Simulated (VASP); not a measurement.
A run of VASP 6.6.1 is set up as follows.

The input POSCAR:

```
Si
1.0
    0.0000000000      2.8240888000      2.4982324000
    2.8240888000      0.0000000000      2.4982324000
    2.8240888000      2.8240888000      0.0000000000
Si
2
Direct
    0.5000000000      0.5000000000      0.5000000000
    0.7500000000      0.7500000000      0.7500000000
```

The input INCAR.step1:

```
PREC     = Accurate       # precision mode
ENCUT    = 550            # plane-wave cutoff, eV
ISMEAR   = 0              # smearing method
SIGMA    = 0.05           # smearing width, eV
LREAL    = False          # projectors in reciprocal space
LASPH    = True           # aspherical terms in the spheres
NELM     = 120            # most SCF steps
NBANDS   = 11             # bands
GGA      = PE             # functional
ALGO     = Normal         # electronic algorithm
EDIFF    = 1E-5           # SCF threshold, eV
LWAVE    = True           # write WAVECAR
LCHARG   = False          # write CHGCAR
GGA_COMPAT= False
```

File INCAR.step2:

```
PREC     = Accurate       # precision mode
ENCUT    = 550            # plane-wave cutoff, eV
EDIFF    = 1E-6           # SCF threshold, eV
ISMEAR   = 0              # smearing method
SIGMA    = 0.05           # smearing width, eV
LREAL    = False          # projectors in reciprocal space
LASPH    = True           # aspherical terms in the spheres
NELM     = 120            # most SCF steps
ALGO     = Normal         # electronic algorithm
ISIF     = 2              # what is computed and relaxed
LWAVE    = False          # write WAVECAR
LCHARG   = False          # write CHGCAR
METAGGA  = R2SCAN         # meta-GGA
LMIXTAU  = True         
NBANDS   = 11             # bands
ISTART   = 1            
GGA_COMPAT= False
```

File KPOINTS:

```
Automatic mesh
0
Gamma
  10 10 10
```

Potentials or basis: VASP PAW PBE potentials, release 64 (Si).

The run is started by

```bash
$ cat potpaw_PBE.64/Si/POTCAR > POTCAR
$ cp INCAR.step1 INCAR
$ mpirun -np 1 vasp_std > vasp.out
$ cp INCAR.step2 INCAR
$ mpirun -np 1 vasp_std > vasp.out
```

**Question.** Predict the pressure.

**Answer.** 0.4 GPa.

**Question.** Estimate the band gap on the k mesh.

**Answer.** Zero (bands 4 and 5 overlap by 0.55 eV).

Stress tensor (GPa, compression positive):
```
-3.02  0.00  0.00
 0.00 -3.02  0.00
 0.00  0.00  7.39
```

Caveat: the cell differs from its parent crystal (strain +0.040 along x and y, -0.080 along z); the stress differs along the axes, from -3 to 7 GPa; semilocal functionals underestimate gaps, and a narrow one can read as zero; the PAW data sets were made with another functional, which shifts forces and pressure a little.

Time and hardware: the r2SCAN single point behind this (2 atoms in its input) took 3.2 min on one MPI rank of Intel Xeon 8481C. The host was shared with other jobs.
